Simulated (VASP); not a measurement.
A run of VASP 6.6.1 is set up as follows.

The input POSCAR:

```
HfO2
1.0
    3.5409257385      0.0000000000      0.0000000000
    0.0000000000      3.5409257385      0.0000000000
    0.0000000000      0.0000000000      5.1502021628
Hf O
2 4
Direct
    0.5000000000      0.5000000000      0.5000000000
    0.0000000000      0.0000000000      0.0000000000
    0.0000000000      0.5000000000      0.7018179999
    0.5000000000      0.0000000000      0.7981820001
    0.5000000000      0.0000000000      0.2981820001
    0.0000000000      0.5000000000      0.2018179999
```

The input INCAR.step1:

```
PREC = Accurate
ENCUT = 520
EDIFF = 1E-5
ISMEAR = 0
SIGMA = 0.01
LREAL = False
LASPH = True
NELM = 100
ALGO = Normal
ISIF = 2
LWAVE = True
LCHARG = False
GGA = PE
NBANDS = 31
KPAR = 2
```

The input INCAR.step2:

```
PREC = Accurate
ENCUT = 520
EDIFF = 1E-7
ISMEAR = 0
SIGMA = 0.01
LREAL = False
LASPH = True
NELM = 100
ALGO = Normal
ISIF = 2
LWAVE = False
LCHARG = False
GGA = PE
LHFCALC = True
HFSCREEN = 0.2079
PRECFOCK = Fast
ISTART = 1
NBANDS = 31
KPAR = 2
```

Contents of KPOINTS:

```
Automatic mesh
0
Gamma
  4 4 4
```

Potentials or basis: VASP PAW PBE potentials, release 64 (Hf_pv, O).

Launch:

```console
$ cat potpaw_PBE.64/Hf_pv/POTCAR potpaw_PBE.64/O/POTCAR > POTCAR
$ cp INCAR.step1 INCAR
$ mpirun -np 2 vasp_std > vasp.out
$ cp INCAR.step2 INCAR
$ mpirun -np 2 vasp_std > vasp.out
```

Task: Estimate the pressure.

Result: 1.8 GPa.

Task: Predict the largest force.

Result: 0.038 eV/Å.

Task: What does it give for the band gap on the k mesh?

Result: 6.31 eV (least direct gap 6.40 eV).

Forces on the atoms (eV/Å):
```
Hf   0.000  0.000  0.000
Hf   0.000  0.000  0.000
O    0.000  0.000 -0.038
O    0.000  0.000  0.038
O    0.000  0.000  0.038
O    0.000  0.000 -0.038
```

Caveat: the k points lie up to 0.44 Å⁻¹ apart; the cell differs from its parent crystal (strain -1.0%); the PAW data sets were made with another functional, which shifts forces and pressure a little; spin-orbit coupling is left out, which moves the levels of the heavy elements. A k mesh can miss the band edges.

The HSE06 single point behind this (6 atoms in its input) took 35 min of wall time on 2 MPI ranks of AMD EPYC 7R13 (Zen 3). The host was shared with other jobs, which can slow a run.
